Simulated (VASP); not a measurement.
# WSe3: relaxation of cell and atoms with PBE

Crystal: WSe3.

```
CELL_PARAMETERS angstrom
3.01442 0.00000 0.00000
0.00000 3.01442 0.00000
0.00000 0.00000 11.12941
ATOMIC_POSITIONS crystal
W 0.50000 0.50000 0.50000
Se 0.00000 0.00000 0.35722
Se 0.00000 0.00000 0.64278
Se 0.00000 0.00000 0.00000
```

The cell was generated, and may not be a known phase.

- Program: VASP 6.6.1
- Task: relaxation of cell and atoms
- Functional: PBE
- Potentials or basis: VASP PAW PBE potentials, release 64 (W_sv, Se)
- Cutoff: 600 eV
- k mesh: 16 × 16 × 4
- Occupations: gaussian, width 0.1 eV
- Spin: no spin polarisation
- Dipole correction: no
- Further INCAR settings: ALGO = Normal; EDIFF = 1e-06; IBRION = 2; EDIFFG = -0.01; NSW = 100; ISIF = 3

```
Relaxed volume                        : 24.25 Å³/atom
Relaxed cell                          : a = 3.027 Å, b = 3.027 Å, c = 10.583 Å, α = 90.00°, β = 90.00°, γ = 90.00°
Space group after relaxing (to 0.1 Å) : P4/mmm (No. 123)
Energy gained by relaxing             : 1.7 meV/atom
Ionic steps                           : 17
Pressure after relaxing               : 0.0 GPa
Band gap on the k mesh                : zero (bands 16 and 17 overlap by 1.20 eV)
```

Step by step:
```tsv
step	energy change (eV)	largest force (eV/Å)	pressure (GPa)	volume (Å³)
1	0.0000	0.0400	0.18	101.13
2	-0.0016	0.0106	-0.29	101.55
3	-0.0017	0.0027	-0.20	101.48
4	-0.0019	0.0810	0.09	101.10
5	-0.0019	0.0624	0.03	101.19
6	-0.0023	0.0661	0.01	101.01
7	-0.0032	0.0789	0.07	100.47
8	-0.0047	0.1055	0.17	99.38
9	-0.0052	0.1628	0.43	97.20
10	-0.0054	0.1546	0.41	97.16
11	-0.0057	0.1318	0.31	97.03
12	-0.0062	0.0862	0.15	96.78
13	-0.0058	0.0030	-0.17	96.26
14	-0.0062	0.0610	0.06	96.63
15	-0.0063	0.0554	0.05	96.66
16	-0.0066	0.0378	0.04	96.78
17	-0.0069	0.0012	0.03	97.00
```

Final structure:
```
CELL_PARAMETERS angstrom
3.02749 0.00000 0.00000
0.00000 3.02749 0.00000
0.00000 0.00000 10.58254
ATOMIC_POSITIONS crystal
W 0.50000 0.50000 0.50000
Se 0.00000 0.00000 0.35083
Se 0.00000 0.00000 0.64917
Se 0.00000 0.00000 0.00000
```

Levels at points of the mesh, in eV from the Fermi level:
```
           k point  band 12  band 13  band 14  band 15  band 16  band 17  band 18  band 19  band 20
(0.00, 0.00, 0.00)    -2.09    -1.22    -0.44    -0.04    -0.04     1.62     2.17     2.17     4.60
(0.50, 0.00, 0.00)    -3.09    -2.51    -2.44    -0.57     0.48     1.41     2.96     3.10     3.58
(0.50, 0.50, 0.00)    -4.71    -2.65    -2.65    -1.15    -0.50     1.03     2.62     2.62     3.65
(0.00, 0.00, 0.50)    -2.09    -2.09    -0.13    -0.04    -0.04     1.62     2.16     2.16     4.58
(0.50, 0.00, 0.50)    -2.94    -2.52    -2.44    -0.62     0.48     1.40     2.90     3.10     3.42
(0.50, 0.50, 0.50)    -4.74    -2.66    -2.66    -1.15    -0.09     0.51     2.65     2.65     3.65
```

It took 34 min on 1 thread of Intel Xeon 6975P-C, on a shared host, peak memory 0.49 GiB.

Caveat: spin-orbit coupling is left out, which moves the levels of the heavy elements; this functional lacks dispersion, which binds layers or chains, so the pressure and a relaxed spacing across them are unreliable.
